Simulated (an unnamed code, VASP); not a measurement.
Ge in VASP and in the unnamed code

```xyz
1
Lattice="-1.5976 1.5976 1.8606 1.5976 -1.5976 1.8606 1.5976 1.5976 -1.8606" Properties=species:S:1:pos:R:3 pbc="T T T"
Ge    0.0000    0.0000    1.8606
```

Alike in both runs: task single point; functional HSE06; k mesh 6 × 6 × 6; occupations fermi-dirac, width 0.05 eV; no spin polarisation.

|  | VASP | unnamed code |
| --- | --- | --- |
| version | VASP 6.6.1 | unnamed code |
| potentials or method | VASP PAW PBE potentials, release 64 (Ge_d) | unnamed-code PAW |
| plane-wave cutoff (eV) | 520 | 420 |
| valence electrons in the cell | 14 | 14 |

```tsv
	VASP	unnamed code	unnamed code less VASP
gap on the k mesh at the Fermi level (eV)	none	none	-
pressure (GPa)	0.1	-0.1	-0.24
traceless stress, the component that is largest in VASP (GPa)	-7.16	-7.16	+0.003
```

A gap of «none» marks a metal or a gap that the smearing closes.

The k mesh is coarse, so the values compare programs but aren't converged.

Cost of the runs:

- unnamed code: 8.1 s of wall time on 2 threads of an Intel Xeon at 2.7 GHz, started by `dft run input.yaml --threads 2 --pin off --max-ram 5632MiB --backend cpu --events-out ev --progress --plain --runs-dir out`.

Each time is that of a single run on a host shared with other jobs, which can slow it. A time includes anything else that the run computed. The unnamed code was a development build. These times show the scale of the cost.
